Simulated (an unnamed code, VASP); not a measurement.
**One calculation of SrSnSe3, two programs**

Contents of INCAR:

```
SYSTEM = SrSnSe3
PREC = Accurate
ENCUT = 500
EDIFF = 1E-6
ISMEAR = 0
SIGMA = 0.05
LREAL = .False.
LASPH = .True.
NELM = 120
ALGO = Normal
ISIF = 2
LWAVE = .False.
LCHARG = .True.
GGA = PE
LELF = .True.
LVHAR = .True.
NBANDS = 29
GGA_COMPAT = .False.
```

KPOINTS

```
Automatic mesh
0
Gamma
  4 4 4
  0 0 0
```

The input POSCAR:

```
SrSnSe3
1.0
    5.4261830178      0.0000000000      0.0000000000
    0.0000000000      5.4261830178      0.0000000000
    0.0000000000      0.0000000000      5.4261830178
Sr Sn Se
1 1 3
Direct
    0.0000000000      0.0000000000      0.0000000000
    0.5000000000      0.5000000000      0.5000000000
    0.5000000000      0.5000000000      0.0000000000
    0.5000000000      0.0000000000      0.5000000000
    0.0000000000      0.5000000000      0.5000000000
```

Input for the unnamed code:

```yaml
crystal:
  lattice:
    - [5.4261830178, 0.0, 0.0]
    - [0.0, 5.4261830178, 0.0]
    - [0.0, 0.0, 5.4261830178]
  atoms:
    - { symbol: Sr, position: [0.0, 0.0, 0.0] }
    - { symbol: Sn, position: [0.5, 0.5, 0.5] }
    - { symbol: Se, position: [0.5, 0.5, 0.0] }
    - { symbol: Se, position: [0.5, 0.0, 0.5] }
    - { symbol: Se, position: [0.0, 0.5, 0.5] }
basis:
  ecutwfc: 420
kpoints:
  mp_grid: { grid: [4, 4, 4] }
hamiltonian:
  xc: pbe
scf:
  occupations: { method: gaussian, width: 0.05 }
output:
  forces: true
  stress: true
  eigenvalues: true
```

Alike in both runs: task single point; functional PBE; k mesh 4 × 4 × 4; occupations gaussian, width 0.05 eV; no spin polarisation.

|  | VASP | unnamed code |
| --- | --- | --- |
| version | VASP 6.6.1 | unnamed code |
| potentials or method | VASP PAW PBE potentials, release 64 (Sr_sv, Sn_d, Se) | scalar-relativistic, plane waves, PAW |
| plane-wave cutoff (eV) | 500 | 420 |
| valence electrons in the cell | 42 | 72 |

|  | VASP | unnamed code | unnamed code less VASP |
| --- | --- | --- | --- |
| gap on the k mesh at the Fermi level (eV) | none | none | - |
| pressure (GPa) | -1.9 | -1.9 | -0.03 |

A gap of «none» marks a metal or a gap that the smearing closes. VASP's potentials hold 42 valence electrons a cell and the unnamed code's 72, so a difference there can come from the potentials and not from the codes.

Cost of the runs:

|  | unnamed code | VASP |
| --- | --- | --- |
| wall time | 4.5 s | not given |
| run on | 1 thread | 1 core |
| processor | Intel Xeon at 2.3 GHz | Intel Xeon Platinum 8259CL (Skylake/Cascade Lake) |
| launch command | `dft run input.yaml --threads 1 --pin off --max-ram 1228MiB --backend cpu --events-out ev --progress --plain --runs-dir out` | `mpirun -np 1 vasp_std > vasp.out` |

Each time is that of a single run on a shared host, so it is rough. A run may also have computed things that aren't shown. The unnamed code was a development build. These times show the scale of the cost.
